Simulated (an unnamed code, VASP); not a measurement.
**Two plane-wave programs on AsP2**

```
CELL_PARAMETERS angstrom
-1.76513 1.76513 5.15984
1.76513 -1.76513 5.15984
1.76513 1.76513 -5.15984
ATOMIC_POSITIONS crystal
P 0.60468 0.60468 0.00000
P 0.39532 0.39532 0.00000
As 0.00000 0.00000 0.00000
```

Alike in both runs: functional PBE; k mesh 18 × 18 × 18; occupations gaussian, width 0.1 eV; no spin polarisation.

The unnamed code relaxed the structure, and its values are those at the end. VASP's run is a single point on that final structure, the one shown.

```csv
,VASP,unnamed code
version,VASP 6.6.1,unnamed code
potentials or method,"VASP PAW PBE potentials, release 64 (P, As)","scalar-relativistic, plane waves, PAW"
plane-wave cutoff (eV),500,420
valence electrons in the cell,15,25
```

VASP gave:

- gap on the k mesh at the Fermi level (eV): none
- pressure (GPa): -0.1
- rms of the force components (eV/Å): 0.026

Problem. Estimate the unnamed code's values.

Solution. gap on the k mesh at the Fermi level (eV): none; pressure (GPa): 0.0; rms of the force components (eV/Å): 0.002.

A gap of «none» marks a metal or a gap that the smearing closes. VASP's potentials hold 15 valence electrons a cell and the unnamed code's 25, so a difference there can come from the potentials and not from the codes.

Run times:

- unnamed code: 112 s of wall time on 1 thread of an Intel Xeon 6975P-C (Granite Rapids), started by `dft run input.yaml --threads 1 --pin off --max-ram 2560MiB --backend cpu --events-out ev --progress --plain --runs-dir out`.

Each run was timed once on a shared host, so it is rough. The unnamed code's time covers its whole relaxation, of 6 steps. The unnamed code was a development build. These times show the scale of the cost.
